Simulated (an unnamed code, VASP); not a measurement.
**Two plane-wave programs on Ba3N2**

INCAR

```
SYSTEM = Ba3N2
  PREC = Accurate
  ENCUT = 600
  EDIFF = 1E-6
  ISMEAR = 0
  SIGMA = 0.1
  LREAL = .FALSE.
  LASPH = .TRUE.
  NELM = 100
  ALGO = Normal
  ISIF = 3
  LWAVE = .FALSE.
  LCHARG = .FALSE.
  GGA = PE
  IBRION = 2
  NSW = 100
  EDIFFG = -0.01
```

Contents of KPOINTS:

```
Automatic mesh
0
G
  8 8 8
  0 0 0
```

Contents of POSCAR:

```
Ba3N2
1.0
    5.2993719093      0.0000000000      0.0000000000
    0.0000000000      5.2993719093      0.0000000000
    0.0000000000      0.0000000000      5.2993719093
Ba N
3 2
Direct
    0.0000000000      0.5000000000      0.5000000000
    0.5000000000      0.0000000000      0.5000000000
    0.5000000000      0.5000000000      0.0000000000
    0.5000000000      0.5000000000      0.5000000000
    0.0000000000      0.0000000000      0.0000000000
```

Input for the unnamed code:

```yaml
crystal:
  lattice:
    - [5.2993719093, 0.0, 0.0]
    - [0.0, 5.2993719093, 0.0]
    - [0.0, 0.0, 5.2993719093]
  atoms:
    - { symbol: Ba, position: [0.0, 0.5, 0.5] }
    - { symbol: Ba, position: [0.5, 0.0, 0.5] }
    - { symbol: Ba, position: [0.5, 0.5, 0.0] }
    - { symbol: "N", position: [0.5, 0.5, 0.5] }
    - { symbol: "N", position: [0.0, 0.0, 0.0] }
basis:
  ecutwfc: 420
kpoints:
  mp_grid: { grid: [8, 8, 8] }
hamiltonian:
  xc: pbe
scf:
  occupations: { method: gaussian, width: 0.1 }
output:
  forces: true
  stress: true
  eigenvalues: true
  write_density: true
  write_potential: true
  elf: true
  volumetric_format: npy
relax:
  adjacent_minimum: "off"
  f_tol: 0.01
  max_steps: 80
  cell: { stress_tol: 0.05 }
```

Alike in both runs: task relaxation of cell and atoms; functional PBE; k mesh 8 × 8 × 8; occupations gaussian, width 0.1 eV; no spin polarisation.

```csv
,VASP,unnamed code
version,VASP 6.6.1,unnamed code
potentials or method,"VASP PAW PBE potentials, release 64 (Ba_sv, N)","scalar-relativistic, plane waves, PAW"
plane-wave cutoff (eV),600,420
valence electrons in the cell,40,40
```

```tsv
	VASP	unnamed code	unnamed code less VASP
gap on the k mesh at the Fermi level, each at its own relaxed structure (eV)	none	none	-
relaxed volume (Å³/atom)	30.79	29.76	-1.023
relaxed length of the cell vector where the two differ most in proportion (Å)	5.359	5.299	-0.0600
```

A gap of «none» marks a metal or a gap that the smearing closes.

Spin-orbit coupling is off throughout.

How long it took:

- unnamed code: 15 s of wall time on 1 thread of an Intel Xeon 6975P-C (Granite Rapids), started by `dft run input.yaml --threads 1 --pin off --max-ram 2048MiB --backend cpu --events-out ev --progress --plain --runs-dir out`.

Each time is that of a single run on a shared host, so it is rough. The unnamed code's time covers its whole relaxation, of 2 steps. The unnamed code was a development build.
